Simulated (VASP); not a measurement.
Set up this calculation in VASP 6.6.1, as the native input.

| Quantity | Value |
| --- | --- |
| Task | single point |
| Functional | PBE |
| Potentials or basis | VASP PAW PBE potentials, release 64 (K_sv, Cm, S) |
| Cutoff | 500 eV |
| k mesh | 4 × 4 × 4 |
| Occupations | gaussian, width 0.05 eV |
| Spin | non-collinear spin, typed start, spin-orbit coupling |
| Starting moments | [[0.0, 0.0, 0.0], [4.041, 4.041, 4.041], [0.0, 0.0, 0.0], [0.0, 0.0, 0.0]] μB |
| Hubbard terms | Cm f U = 4.0 eV |
| Dipole correction | no |
| Further INCAR settings | ALGO = Normal; EDIFF = 1e-06; NBANDS = 53 |

The structure of KCmS2 lies in POSCAR:

```
KCmS2
1.0
    2.0732791663      1.1970082848      7.3925838959
   -2.0732791663      1.1970082848      7.3925838959
    0.0000000000     -2.3940165695      7.3925838959
K Cm S
1 1 2
Direct
    0.5000000000      0.5000000000      0.5000000000
    0.0000000000      0.0000000000      0.0000000000
    0.2648300345      0.2648300345      0.2648300345
    0.7351699655      0.7351699655      0.7351699655
```

The input as run:

INCAR

```
ALGO = Normal ; EDIFF = 1E-6
ENCUT = 500 ; GGA = PE
GGA_COMPAT = F ; ISIF = 2
ISMEAR = 0 ; LASPH = T
LCHARG = F ; LDAU = T
LDAUJ = 0 0 0 ; LDAUL = -1 3 -1
LDAUPRINT = 1 ; LDAUTYPE = 2
LDAUU = 0 4 0 ; LMAXMIX = 6
LORBIT = 11 ; LORBMOM = T
LREAL = F ; LSORBIT = T
LWAVE = F ; MAGMOM = 0 0 0 4.041 4.041 4.041 0 0 0 0 0 0
NBANDS = 53 ; NELM = 200
PREC = Accurate ; SIGMA = 0.05
```

KPOINTS

```
k-points
0
Gamma
  4 4 4
```

Potentials or basis: VASP PAW PBE potentials, release 64 (K_sv, Cm, S).

The run is started by

```console
$ cat potpaw_PBE.64/K_sv/POTCAR potpaw_PBE.64/Cm/POTCAR potpaw_PBE.64/S/POTCAR > POTCAR
$ mpirun -np 1 vasp_ncl > vasp.out
```

It gave:

| Property | Result |
| --- | --- |
| Pressure | 0.2 GPa |
| Largest force | 0.028 eV/Å |
| Net moment | 6.68 μB per cell |
| Valence electrons inside the program's atomic spheres | K 7.57; Cm 16.95; S 3.77 |

Caveat: the k points lie up to 0.44 Å⁻¹ apart; the magnetic or orbital state may not be the lowest.

Run time: 71 min on 1 thread of Intel Xeon 8259CL, on a shared host, peak memory 1.4 GiB.
